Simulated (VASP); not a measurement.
Crystal: Cu.

```
Cu
1.0
     0.00000    1.78500    1.78500
     1.78500    0.00000    1.78500
     1.78500    1.78500    0.00000
Cu
1
Direct
  0.00000 0.00000 0.00000
```

| Quantity | Value |
| --- | --- |
| Program | VASP 6.6.1 |
| Task | relaxation of cell and atoms |
| Functional | PBE |
| Potentials or basis | VASP PAW PBE potentials, release 64 (Cu) |
| Cutoff | 600 eV |
| k mesh | 10 × 10 × 10 |
| Occupations | gaussian, width 0.1 eV |
| Spin | no spin polarisation |

At the start: pressure 8.6 GPa; volume 11.37 Å³/atom.

Task: How do energy, volume and symmetry change on relaxing?

Result: Over 3 steps the energy falls by 16.4 meV/atom and the volume is 12.02 Å³/atom (+5.7 %); space group Fm-3m (No. 225, to 0.1 Å) before and after.

The path:
```tsv
step	energy change (eV)	largest force (eV/Å)	pressure (GPa)	volume (Å³)
1	0.0000	0.0000	8.62	11.37
2	-0.0113	0.0000	-4.00	12.41
3	-0.0164	0.0000	0.04	12.02
```

Final structure:
```cif
data_structure
_symmetry_space_group_name_H-M 'P 1'
_symmetry_Int_Tables_number 1
_cell_length_a 2.5712
_cell_length_b 2.5712
_cell_length_c 2.5712
_cell_angle_alpha 60.000
_cell_angle_beta 60.000
_cell_angle_gamma 60.000
_cell_volume 12.02
loop_
_atom_site_label
_atom_site_type_symbol
_atom_site_fract_x
_atom_site_fract_y
_atom_site_fract_z
_atom_site_occupancy
Cu1 Cu 0.00000 0.00000 0.00000 1
```

Time and hardware: the PBE cell relaxation behind this took 15 s of wall time on one MPI rank of Intel Xeon (Emerald Rapids). Launch command: `mpirun -np 1 vasp_std > vasp.out`. The host was shared with other jobs.
